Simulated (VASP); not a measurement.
# RuSe (P1) in VASP: single point with PBE

Aim: the single point of RuSe with PBE.

Everything below comes from runs of VASP 6.6.1. Logs are shortened: lines on timing, memory, paths and dates and some standing lists are left out, and cuts for length are marked.

## 1. The cell of the first run

The typed cell holds 2 atoms: a = 3.207 Å, b = 3.163 Å, c = 2.985 Å, α = 87.80°, β = 89.65°, γ = 86.64°.

## 2. Single point, PBE

INCAR reads:

```
SYSTEM = RuSe
ALGO = Normal
EDIFF = 1E-6
ENCUT = 500
GGA = PE
GGA_COMPAT = .False.
ISIF = 2
ISMEAR = -1
LASPH = .True.
LCHARG = .False.
LREAL = .False.
LWAVE = .False.
NBANDS = 17
NELM = 120
PREC = Accurate
SIGMA = 0.15
```

KPOINTS reads:

```
k-points
0
Gamma
  3 3 3
  0 0 0
```

POSCAR reads:

```
RuSe
1.0
    3.2059450000      0.0933660000      0.0085250000
    0.0933660000      3.1612820000      0.0589260000
    0.0085250000      0.0589260000      2.9845100000
Ru Se
1 1
Direct
    0.7736950000      0.5519510000      0.8757120000
    1.3271010000      1.1405190000      1.4628350000
```

Potentials or basis: VASP PAW PBE potentials, release 64 (Ru_pv, Se).

On the command line:

```console
$ cat potpaw_PBE.64/Ru_pv/POTCAR potpaw_PBE.64/Se/POTCAR > POTCAR
$ mpirun -np 1 vasp_std > vasp.out
```

OUTCAR:

```text
SYSTEM = RuSe
   EDIFF = 1E-6
   ENCUT = 500
   GGA = PE
   ISIF = 2
   ISMEAR = -1
   LASPH = .True.
   LREAL = .False.
   NELM = 120
   PREC = Accurate

 ion  position               nearest neighbor table
   1  0.774  0.552  0.876-   2 2.37   2 2.49   2 2.56   2 2.61   2 2.74   2 2.88   2 2.91
   2  0.327  0.141  0.463-   1 2.37   1 2.49   1 2.56   1 2.61   1 2.74   1 2.88   1 2.91

  LATTYP: Found a triclinic cell.
 ALAT       =     3.1632093461
 B/A-ratio  =     1.3817215901
 C/A-ratio  =     1.7668508684
 COS(alpha) =     0.0009697209
 COS(beta)  =     0.6201634632
 COS(gamma) =     0.6806990386

  Lattice vectors:

 A1 = (   0.0933660000,   3.1612820000,   0.0589260000)
 A2 = (  -3.1125790000,   3.0679160000,   0.0504010000)
 A3 = (   3.3078360000,   3.3135740000,   3.0519610000)

Analysis of symmetry for initial positions (statically):
=====================================================================
 Subroutine PRICEL returns:
 Original cell was already a primitive cell.

 Routine SETGRP: Setting up the symmetry group for a
 triclinic supercell.

 Subroutine GETGRP returns: Found  1 space group operations
 (whereof  1 operations were pure point group operations)
 out of a pool of  2 trial point group operations.

The static configuration has the point symmetry C_1 .

Analysis of symmetry for dynamics (positions and initial velocities):
=====================================================================
 Subroutine PRICEL returns:
 Original cell was already a primitive cell.

 Routine SETGRP: Setting up the symmetry group for a
 triclinic supercell.

 Subroutine GETGRP returns: Found  1 space group operations
 (whereof  1 operations were pure point group operations)
 out of a pool of  2 trial point group operations.

The dynamic configuration has the point symmetry C_1 .

 Subroutine INISYM returns: Found  1 space group operations
 (whereof  1 operations are pure point group operations),
 and found     1 'primitive' translations

----------------------------------------------------------------------------------------

                                     Primitive cell
[... 70 lines left out ...]
 SYSTEM =  RuSe
   PREC   = accura    normal or accurate (medium, high low for compatibility)
   ISTART =      0    job   : 0-new  1-cont  2-samecut
   ICHARG =      2    charge: 1-file 2-atom 10-const
   ISPIN  =      1    spin polarized calculation?
   LNONCOLLINEAR =      F non collinear calculations
   LSORBIT =      F    spin-orbit coupling
   LASPH  =      T    aspherical Exc in radial PAW
   ENCUT  =  500.0 eV  36.75 Ry    6.06 a.u.   5.85  5.77  5.44*2*pi/ulx,y,z
   NELM   =    120;   NELMIN=  2; NELMDL= -5     # of ELM steps
   EDIFF  = 0.1E-05   stopping-criterion for ELM
   LREAL  =      F    real-space projection
   EDIFFG = 0.1E-04   stopping-criterion for IOM
   NSW    =      0    number of steps for IOM
   IBRION =     -1    ionic relax: 0-MD 1-quasi-New 2-CG
   NFREE  =      0    steps in history (QN), initial steepest desc. (CG)
   ISIF   =      2    stress and relaxation
   ISYM   =      2    0-nonsym 1-usesym 2-fastsym
   POTIM  = 0.5000    time-step for ionic-motion
   TEBEG  =    0.0;   TEEND  =   0.0 temperature during run
   PSTRESS=    0.0 pullay stress
   NELECT =      20.0000    total number of electrons
   NUPDOWN=      -1.0000    fix difference up-down
   EMIN   =  10.00;   EMAX   =-10.00  energy-range for DOS
   EFERMI =   0.00;   METHOD = LEGACY
   ISMEAR =    -1;   SIGMA  =   0.15  broadening in eV -4-tet -1-fermi 0-gaus
   EFERMI_NEDOS =   21; number of points for ismear=-14 and -15
   IALGO  =     38    algorithm
   IMIX   =      4    mixing-type and parameters
     AMIX     =   0.40;   BMIX     =  1.00
     AMIX_MAG =   1.60;   BMIX_MAG =  1.00
  volume/ion in A,a.u.               =      15.11       101.93
  Fermi-wavevector in a.u.,A,eV,Ry     =   1.426809  2.696279 27.698534  2.035785
  Thomas-Fermi vector in A             =   2.547046
   LORBIT       =      0    0 simple, 1 ext, 2 COOP (PROOUT), +10 PAW based schemes
   GGA     = PE    functional components
   LHFCALC =     F    Hartree Fock is set to
   AEXX    =    0.0000 exact exchange contribution
   IVDW    =     0    specifies the selected vdW correction
   LEPSILON=     F    determine dielectric tensor
   LRPA    =     F    only Hartree local field effects (RPA)
 non-spin polarized calculation
  energy-cutoff  :      500.00
  volume of cell :       30.21
 maximum number of plane-waves:       776
   NGX = 11   NGY = 11   NGZ = 11

 number of electron      20.0000003 magnetization

 Free energy of the ion-electron system (eV)
  ---------------------------------------------------
  ext. energy  EPLUGINS =         0.00000000
  ---------------------------------------------------
  free energy    TOTEN  =       -12.14752816 eV

  energy without entropy =      -11.97117606  energy(sigma->0) =      -12.05935211

 E-fermi :  10.4722     XC(G=0): -12.6393

 val. band max:       10.4562967609   @ k =   0.3333   0.3333  -0.0000
 cond. band min:      10.5456065507   @ k =   0.0000   0.0000   0.0000
 fundamental gap:      0.0893097897
 Fermi energy:        10.4722375723

 k-point     1 :       0.0000    0.0000    0.0000
  band No.  band energies     occupation
      1     -32.0009      2.00000
      2     -31.9286      2.00000
      3     -31.8430      2.00000
      4      -6.1589      2.00000
      5       5.7540      2.00000
      6       6.0276      2.00000
[... 257 lines left out ...]
      4      -3.5224      2.00000
      5       3.5721      2.00000
      6       3.9902      2.00000
[... 9 lines left out ...]
     16      22.3086      0.00000
     17      24.0125      0.00000

------------------------ aborting loop because EDIFF is reached ----------------------------------------

  FORCE on cell =-STRESS in cart. coord.  units (eV):
  Direction    XX          YY          ZZ          XY          YZ          ZX
  --------------------------------------------------------------------------------------
  -------------------------------------------------------------------------------------
  Total        1.3884301      2.0912409      3.2517586     -0.0909148      0.7761127      0.5373455
  in kB       73.6339180    110.9067463    172.4535721     -4.8215700     41.1603172     28.4975480
  external PRESSURE =     118.9980788 kB  Pullay stress =       0.0000000 kB

 VOLUME and BASIS-vectors are now :
 -----------------------------------------------------------------------------
  energy-cutoff  :      500.00
  volume of cell :       30.21
      direct lattice vectors                 reciprocal lattice vectors
     3.205945000  0.093366000  0.008525000     0.312190533 -0.009207070 -0.000709962
     0.093366000  3.161282000  0.058926000    -0.009207070  0.316715356 -0.006226911
     0.008525000  0.058926000  2.984510000    -0.000709962 -0.006226911  0.335188349

 POSITION                                       TOTAL-FORCE (eV/Angst)
 -----------------------------------------------------------------------------------
      2.53942      1.86871      2.65269         0.205570      0.248462      0.760594
      1.06573      0.50203      1.39240        -0.205570     -0.248462     -0.760594
 -----------------------------------------------------------------------------------
    total drift:                               -0.000375     -0.000165      0.000056

  FREE ENERGIE OF THE ION-ELECTRON SYSTEM (eV)
  ---------------------------------------------------
  free  energy   TOTEN  =       -12.1475281588 eV

  energy  without entropy=      -11.9711760577  energy(sigma->0) =      -12.05935211
```

OSZICAR:

```text
N       E                     dE             d eps       ncg     rms          rms(c)
DAV:   1     0.151808407377E+03    0.15181E+03   -0.11731E+04   476   0.115E+03
DAV:   2    -0.852288784529E+01   -0.16033E+03   -0.15594E+03   541   0.325E+02
DAV:   3    -0.123219032695E+02   -0.37990E+01   -0.37665E+01   583   0.502E+01
DAV:   4    -0.123429327497E+02   -0.21029E-01   -0.21010E-01   652   0.377E+00
DAV:   5    -0.123431439944E+02   -0.21124E-03   -0.21120E-03   613   0.330E-01    0.130E+01
DAV:   6    -0.122045543922E+02    0.13859E+00   -0.83404E-01   533   0.830E+00    0.626E+00
DAV:   7    -0.121660645387E+02    0.38490E-01   -0.23474E-01   574   0.413E+00    0.420E+00
DAV:   8    -0.121479398083E+02    0.18125E-01   -0.89075E-02   549   0.261E+00    0.310E-01
DAV:   9    -0.121475317593E+02    0.40805E-03   -0.29305E-03   687   0.483E-01    0.669E-02
DAV:  10    -0.121475277501E+02    0.40092E-05   -0.17004E-04   534   0.116E-01    0.193E-02
DAV:  11    -0.121475281588E+02   -0.40870E-06   -0.59648E-06   665   0.215E-02
   1 F= -.12147528E+02 E0= -.12059352E+02  d E =-.176352E+00
```

stdout:

```text
POSCAR found type information on POSCAR RuSe
 POSCAR found :  2 types and       2 ions
 scaLAPACK will be used
 LDA part: xc-table for (Slater+PW92), standard interpolation
 POSCAR, INCAR and KPOINTS ok, starting setup
 FFT: planning ... GRIDC
 FFT: planning ... GRID_SOFT
 FFT: planning ... GRID
 WAVECAR not read
 entering main loop
```

Wall time 2.9 s (1 thread of Intel Xeon 6975P-C (Granite Rapids), shared host); peak memory 0.13 GiB.

What came out:

| Quantity | Value |
| --- | --- |
| Free energy | -12.1475 eV |
| Pressure | 11.9 GPa |
| Largest force | 0.826 eV/Å |
| Band gap on the k mesh | 0.09 eV, indirect (least direct gap 0.16 eV) |

Forces on the atoms (eV/Å):
```
Ru   0.206  0.248  0.761
Se  -0.206 -0.248 -0.761
```

Stress tensor (GPa, compression positive):
```
 7.36 -0.48  2.85
-0.48 11.09  4.12
 2.85  4.12 17.25
```

Caveat: the k points lie up to 0.70 Å⁻¹ apart.
